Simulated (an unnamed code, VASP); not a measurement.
## Two plane-wave programs on SnO

File INCAR:

```
SYSTEM = SnO
PREC = Accurate
ENCUT = 520
EDIFF = 1E-6
ISMEAR = 0
SIGMA = 0.05
LREAL = .False.
LASPH = .True.
NELM = 100
ALGO = Normal
ISIF = 2
LWAVE = .False.
LCHARG = .False.
LDIPOL = .True.
IDIPOL = 3
DIPOL = 0.5 0.5 0.404
GGA = PE
IVDW = 12
NBANDS = 50
```

The input KPOINTS:

```
regular mesh
0
Gamma
  7 7 1
  0 0 0
```

POSCAR

```
SnO
1.0
    3.8205591572     -0.0000144285      0.0000000000
    0.0000145032      3.8205591572      0.0000000000
    0.0000000000      0.0000000000     22.2281056610
Sn O
4 4
Direct
    0.7499972356      0.2500027644      0.2024464014
    0.2499972356      0.7500027644      0.3088006209
    0.7499972356      1.2500027644      0.5000000000
    1.2499972356      0.7500027644      0.6063542196
    0.2499972356      0.2500027644      0.2556235111
    0.7499972356      0.7500027644      0.2556235111
    1.2499972356      1.2500027644      0.5531771098
    0.7499972356      0.7500027644      0.5531771098
```

Input for the unnamed code:

```yaml
crystal:
  lattice:
    - [3.8205591572, -1.44285e-05, 0.0]
    - [1.45032e-05, 3.8205591572, 0.0]
    - [0.0, 0.0, 22.228105661]
  atoms:
    - { symbol: Sn, position: [0.7499972356, 0.2500027644, 0.2024464014] }
    - { symbol: O, position: [0.2499972356, 0.2500027644, 0.2556235111] }
    - { symbol: O, position: [0.7499972356, 0.7500027644, 0.2556235111] }
    - { symbol: Sn, position: [0.2499972356, 0.7500027644, 0.3088006209] }
    - { symbol: Sn, position: [0.7499972356, 1.2500027644, 0.5] }
    - { symbol: O, position: [1.2499972356, 1.2500027644, 0.5531771098] }
    - { symbol: O, position: [0.7499972356, 0.7500027644, 0.5531771098] }
    - { symbol: Sn, position: [1.2499972356, 0.7500027644, 0.6063542196] }
basis:
  ecutwfc: 420
kpoints:
  mp_grid: { grid: [7, 7, 1] }
hamiltonian:
  xc: pbe
  dispersion: d3bj
scf:
  occupations: { method: gaussian, width: 0.05 }
output:
  forces: true
  eigenvalues: true
efield:
  axis: 3
  dipole_correction: true
  ramp_width: 0.04
```

Alike in both runs: task single point; functional PBE; dispersion D3(BJ); k mesh 7 × 7 × 1; occupations gaussian, width 0.05 eV; no spin polarisation.

|  | VASP | unnamed code |
| --- | --- | --- |
| version | VASP 6.6.1 | unnamed code |
| potentials or method | VASP PAW PBE potentials, release 64 (Sn_d, O) | scalar-relativistic, plane waves, PAW |
| plane-wave cutoff (eV) | 520 | 420 |
| valence electrons in the cell | 80 | 80 |

The unnamed code gave:

```
gap on the k mesh at the Fermi level (eV) : 2.62
least direct gap on the mesh (eV)         : 2.64
rms of the force components (eV/Å)        : 0.027
```

Q: Which values does VASP return?

A: gap on the k mesh at the Fermi level (eV): 2.58; least direct gap on the mesh (eV): 2.60; rms of the force components (eV/Å): 0.054.

The unnamed code's warnings: structure snapped to symmetry.

Cost of the runs:

|  | unnamed code | VASP |
| --- | --- | --- |
| wall time | 14 s | not given |
| run on | 1 thread | 1 core |
| processor | AMD EPYC 7R43 (Zen 3) | AMD EPYC 7R13 (Zen 3) |
| launch command | `dft run input.yaml --threads 1 --pin off --max-ram 3072MiB --backend cpu --events-out ev --progress --plain --runs-dir out` | `mpirun -np 1 vasp_std > vasp.out` |

Each run was timed once on a host shared with other jobs, which can slow it. A run may also have computed things that aren't shown. The unnamed code was a development build.
